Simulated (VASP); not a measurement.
Set up this calculation in VASP 6.6.1, as the native input.

```yaml
Task: single point
Functional: LDA
Potentials_or_basis: VASP PAW LDA potentials, release 64 (Si, S)
Cutoff: 500 eV
k_mesh: 4 × 4 × 4
Occupations: fermi-dirac, width 0.02 eV
Spin: no spin polarisation
Dipole_correction: no
Further_INCAR_settings: ALGO = Normal; EDIFF = 1e-06; NBANDS = 15
```

The structure of SiS2 lies in POSCAR:

```
SiS2
1.0
    0.0000000000      2.9469662673      2.9469662673
    2.9469662673      0.0000000000      2.9469662673
    2.9469662673      2.9469662673      0.0000000000
Si S
1 2
Direct
    0.0000000000      0.0000000000      0.0000000000
    0.2500000000      0.2500000000      0.2500000000
    0.7500000000      0.7500000000      0.7500000000
```

One way to write it, as run:

INCAR

```
  ALGO = Normal
  EDIFF = 1E-6
  ENCUT = 500
  GGA_COMPAT = F
  ISIF = 2
  ISMEAR = -1
  LASPH = T
  LCHARG = F
  LREAL = F
  LWAVE = F
  NBANDS = 15
  NELM = 120
  PREC = Accurate
  SIGMA = 0.02
```

KPOINTS

```
k-points
0
Gamma
  4 4 4
```

Potentials or basis: VASP PAW LDA potentials, release 64 (Si, S).

Command:

```bash
$ cat potpaw_LDA.64/Si/POTCAR potpaw_LDA.64/S/POTCAR > POTCAR
$ mpirun -np 1 vasp_std > vasp.out
```

Results of the run:

```json
{
  "Pressure": "-2.8 GPa",
  "Band gap on the k mesh": "zero (band 8 reaches 7.37 eV, above the bottom of band 9 at 4.81 eV)"
}
```

Caveat: the k points lie up to 0.46 Å⁻¹ apart.

Wall time 12 s on 1 thread of AMD EPYC 7R13, with other jobs on the host, peak memory 0.11 GiB.
